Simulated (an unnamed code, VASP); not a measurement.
## Mg in VASP and in the unnamed code

```
Mg
1.0
     3.20927    0.00000    0.00000
    -1.60464    2.77931    0.00000
     0.00000    0.00000    5.21033
Mg
2
Cartesian
  0.0000 1.8529 1.1526
  1.6046 0.9264 3.9077
```

Alike in both runs: task single point; functional PBEsol; k mesh 18 × 18 × 10; occupations gaussian, width 0.15 eV; no spin polarisation.

|  | VASP | unnamed code |
| --- | --- | --- |
| version | VASP 6.6.1 | unnamed code |
| potentials or method | VASP PAW PBE potentials, release 64 (Mg) | scalar-relativistic, plane waves, PAW |
| plane-wave cutoff (eV) | 520 | 420 |
| valence electrons in the cell | 4 | 20 |

|  | VASP | unnamed code | unnamed code less VASP |
| --- | --- | --- | --- |
| gap on the k mesh at the Fermi level (eV) | none | none | - |
| pressure (GPa) | -0.9 | -0.8 | +0.06 |
| traceless stress, the component that is largest in VASP (GPa) | 0.15 | 0.15 | 0.000 |
| rms of the force components (eV/Å) | 0.225 | 0.224 | -0.0009 |

VASP's potentials were made for PBE, not for PBEsol. Atom by atom the forces differ by 0.001 eV/Å (rms over components). A gap of «none» marks a metal or a gap that the smearing closes. VASP's potentials hold 4 valence electrons a cell and the unnamed code's 20, so a difference there can come from the potentials and not from the codes.

Run times:

|  | VASP | unnamed code |
| --- | --- | --- |
| wall time | not given | 7.3 s |
| run on | 1 core | 1 thread |
| processor | Intel Xeon Platinum 8259CL (Skylake/Cascade Lake) | Arm Neoverse V2 |
| launch command | `mpirun -np 1 vasp_std > vasp.out` | `dft run input.yaml --threads 1 --pin off --max-ram 2560MiB --backend cpu --events-out ev --progress --plain --runs-dir out` |

Each run was timed once on a shared host, so it is rough. A time includes anything else that the run computed. The unnamed code was a development build. These times show the scale of the cost.
